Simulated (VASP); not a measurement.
Input of a VASP 6.6.1 run:

Contents of INCAR:

```
PREC = Accurate ; ENCUT = 520
EDIFF = 1E-6 ; ISMEAR = 0
SIGMA = 0.1 ; LREAL = F
LASPH = T ; NELM = 60
ALGO = Normal ; ISIF = 2
LWAVE = F ; LCHARG = T
GGA = PE ; LELF = T
LVHAR = T ; NBANDS = 41
```

Contents of KPOINTS:

```
regular mesh
0
Gamma
  3 3 3
```

POSCAR

```
Al2Cd3P4
1.0
    3.2127057900      1.8548565500      6.1131305300
   -3.2127057900      1.8548565500      6.1131305300
    0.0000000000     -3.7097131100      6.1131305300
Al Cd P
2 3 4
Direct
    0.6018836800      0.6018836800      0.6018836800
    0.3981163200      0.3981163200      0.3981163200
    0.1550324700      0.1550324700      0.1550324700
    0.8449675300      0.8449675300      0.8449675300
    0.0000000000      0.0000000000      0.0000000000
    0.0000000000      0.0000000000      0.5000000000
    0.5000000000      0.0000000000      0.0000000000
    0.0000000000      0.5000000000      0.0000000000
    0.5000000000      0.5000000000      0.5000000000
```

Potentials or basis: VASP PAW PBE potentials, release 64 (Al, Cd, P).

Launch:

```console
$ cat potpaw_PBE.64/Al/POTCAR potpaw_PBE.64/Cd/POTCAR potpaw_PBE.64/P/POTCAR > POTCAR
$ mpirun -np 1 vasp_std > vasp.out
```

Task: Predict the pressure.

Result: 54.4 GPa.

Task: Estimate the band gap on the k mesh.

Result: Zero (bands 31 and 32 overlap by 0.34 eV).

Forces on the atoms (eV/Å):
```
Al    0.000   0.000  10.505
Al    0.000   0.000 -10.505
Cd    0.000   0.000  -4.460
Cd    0.000   0.000   4.460
Cd    0.000   0.000   0.000
P     0.000   0.000   0.000
P     0.000   0.000   0.000
P     0.000   0.000   0.000
P     0.000   0.000   0.000
```

Caveat: the k points lie up to 0.39 Å⁻¹ apart; semilocal functionals underestimate gaps, and a narrow one can read as zero; forces of over 1 eV/Å act on the atoms, so gaps and moduli don't describe the material at rest.

Time and hardware: the PBE single point behind this (9 atoms in its input) took 99 s (wall time) on one MPI rank of Intel Xeon Platinum 8488C (Sapphire Rapids). The host was shared, so the time is rough.
